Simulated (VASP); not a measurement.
MgSi3N2, 6 atoms in the cell. The structure is orthorhombic, space group Fmmm (No. 69). The conventional cell has a = 5.070 Å, b = 6.702 Å, c = 9.669 Å, α = 90.00°, β = 90.00°, γ = 90.00°. Within 3.4 Å of Mg (site symmetry mmm) lie 10 Si at 2.54 to 3.35 Å and 4 N at 2.94 Å. Si (site symmetry mm2) has 2 N at 1.73 Å and 1 Si at 1.99 Å within 2.3 Å. Within 2.6 Å of Si (site symmetry mmm) lie 2 Si at 1.99 Å and 2 Mg at 2.54 Å. N (site symmetry 2/m) has 2 Si at 1.73 Å within 2.3 Å. The cell was generated, and may not be a known phase.

- Program: VASP 6.6.1
- Task: relaxation of cell and atoms
- Functional: PBE
- Potentials or basis: VASP PAW PBE potentials, release 64 (Mg, Si, N)
- Cutoff: 600 eV
- k mesh: 6 × 6 × 6
- Occupations: gaussian, width 0.1 eV
- Spin: no spin polarisation
- Dipole correction: no
- Further INCAR settings: ALGO = Normal; EDIFF = 1e-07; IBRION = 2; EDIFFG = -0.04; NSW = 90; ISIF = 3

Potentials or basis: VASP PAW PBE potentials, release 64 (Mg, Si, N).

The run is started by

```bash
$ cat potpaw_PBE.64/Mg/POTCAR potpaw_PBE.64/Si/POTCAR potpaw_PBE.64/N/POTCAR > POTCAR
$ mpirun -np 1 vasp_std > vasp.out
```

Hardware: 1 thread of Intel(R) Xeon(R) 6975P-C (Granite Rapids) (shared host).

Q: Estimate the wall time of this run.

A: Wall time 11 min on 1 thread of Intel(R) Xeon(R) 6975P-C (Granite Rapids), on a shared host, peak memory 0.34 GiB. Counts: scf iterations 190, k points 46, ion steps 20.
